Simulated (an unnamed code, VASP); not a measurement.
## Two plane-wave programs on ZrS2

```xyz
6
Lattice="3.5417 0.0000 0.0000 -1.7709 3.0672 0.0000 0.0000 0.0000 23.8028" Properties=species:S:1:pos:R:3 pbc="T T T"
Zr    0.0000    0.0000    6.0757
Zr   -0.5903    2.0448   12.5171
S     0.0000    2.0448    7.6514
S     0.0000    2.0448    4.5000
S    -0.5903    4.0896   14.0928
S    -0.5903    4.0896   10.9414
```

Alike in both runs: task single point; functional PBE; dispersion D3(BJ); k mesh 9 × 9 × 1; occupations gaussian, width 0.05 eV; no spin polarisation.

|  | VASP | unnamed code |
| --- | --- | --- |
| version | VASP 6.6.1 | unnamed code |
| potentials or method | VASP PAW PBE potentials, release 64 (Zr_sv, S), cutoff 400 eV | scalar-relativistic, plane waves, PAW |
| valence electrons in the cell | 48 | 48 |

|  | VASP | unnamed code | unnamed code less VASP |
| --- | --- | --- | --- |
| gap on the k mesh at the Fermi level (eV) | 0.77 | 0.76 | -0.009 |
| least direct gap on the mesh (eV) | 1.06 | 1.04 | -0.012 |
| rms of the force components (eV/Å) | 0.023 | 0.023 | +0.0001 |

How long it took:

|  | VASP | unnamed code |
| --- | --- | --- |
| wall time | not given | 35 s |
| run on | 1 core | 1 thread |
| processor | AMD EPYC 7R13 | Intel Xeon Platinum 8488C (Sapphire Rapids) |
| launch command | `mpirun -np 1 vasp_std > vasp.out` | `dft run input.yaml --threads 1 --pin off --max-ram 3072MiB --backend cpu --events-out ev --progress --plain --runs-dir out` |

Each run was timed once on a host shared with other jobs, which can slow it. A time includes anything else that the run computed. The unnamed code was a development build.
